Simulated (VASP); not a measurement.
Here is a VASP 6.6.1 calculation.

The input POSCAR:

```
ScI
1.0
    4.0214890000      0.0000000000      0.0000000000
    0.0000000000      4.0214890000      0.0000000000
    0.0000000000      0.0000000000      4.0214890000
I Sc
1 1
Direct
    0.5000000000      0.5000000000      0.5000000000
    0.0000000000      0.0000000000      0.0000000000
```

Contents of INCAR.step1:

```
SYSTEM = ScI
  PREC = Accurate
  ENCUT = 550
  ISMEAR = -1
  SIGMA = 0.0609
  LREAL = .FALSE.
  LASPH = .TRUE.
  NELM = 120
  NBANDS = 16
  GGA = PE
  ALGO = Normal
  EDIFF = 1E-5
  LWAVE = .TRUE.
  LCHARG = .FALSE.
  GGA_COMPAT = .FALSE.
```

Contents of INCAR.step2:

```
SYSTEM = ScI
  PREC = Accurate
  ENCUT = 550
  EDIFF = 1E-6
  ISMEAR = -1
  SIGMA = 0.0609
  LREAL = .FALSE.
  LASPH = .TRUE.
  NELM = 120
  ALGO = Normal
  ISIF = 2
  LWAVE = .FALSE.
  LCHARG = .TRUE.
  METAGGA = R2SCAN
  LMIXTAU = .TRUE.
  LELF = .TRUE.
  LVHAR = .TRUE.
  NBANDS = 16
  ISTART = 1
  GGA_COMPAT = .FALSE.
```

Contents of KPOINTS:

```
Automatic mesh
0
G
  5 5 5
  0 0 0
```

Potentials or basis: VASP PAW PBE potentials, release 64 (I, Sc_sv).

Command:

```sh
$ cat potpaw_PBE.64/I/POTCAR potpaw_PBE.64/Sc_sv/POTCAR > POTCAR
$ cp INCAR.step1 INCAR
$ mpirun -np 1 vasp_std > vasp.out
$ cp INCAR.step2 INCAR
$ mpirun -np 1 vasp_std > vasp.out
```

Q: What does it give for the pressure?

A: -8.4 GPa.

Q: Predict the band gap on the k mesh.

A: Zero (bands 9 and 10 overlap by 1.10 eV).

Caveat: the cell stands under tension; the PAW data sets were made with another functional, which shifts forces and pressure a little; spin-orbit coupling is left out, which moves the levels of the heavy elements.

Time and hardware: the r2SCAN single point behind this (2 atoms in its input) took 24 s of wall time on one MPI rank of Intel Xeon 8481C. The host was shared with other jobs.
